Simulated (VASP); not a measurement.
A run of VASP 6.6.1:

The input INCAR:

```
SYSTEM = SiO
PREC = Accurate ; ENCUT = 600
EDIFF = 1E-6 ; ISMEAR = 0
SIGMA = 0.1 ; LREAL = .FALSE.
LASPH = .TRUE. ; NELM = 120
ALGO = Normal ; ISIF = 2
LWAVE = .FALSE. ; LCHARG = .FALSE.
GGA = PS ; NBANDS = 12
GGA_COMPAT = .FALSE.
```

Contents of KPOINTS:

```
Automatic mesh
0
G
  9 9 8
  0 0 0
```

Contents of POSCAR:

```
SiO
1.0
    2.6687913637      0.0000000000      0.0000000000
   -1.3343956818      2.3112411184      0.0000000000
    0.0000000000      0.0000000000      3.0896833081
Si O
1 1
Direct
    0.6666666667      0.3333333333      0.0000000000
    0.0000000000      0.0000000000      0.5000000000
```

Potentials or basis: VASP PAW PBE potentials, release 64 (Si, O).

The run is started by

```console
$ cat potpaw_PBE.64/Si/POTCAR potpaw_PBE.64/O/POTCAR > POTCAR
$ mpirun -np 1 vasp_std > vasp.out
```

Hardware: 1 thread of Intel Xeon 8259CL, on a shared host.

Task: How long does it take, and how much memory?

Result: Run time: 9.5 s on 1 thread of Intel Xeon 8259CL (shared host), peak memory 0.15 GiB. Counts: scf iterations 12, k points 60.
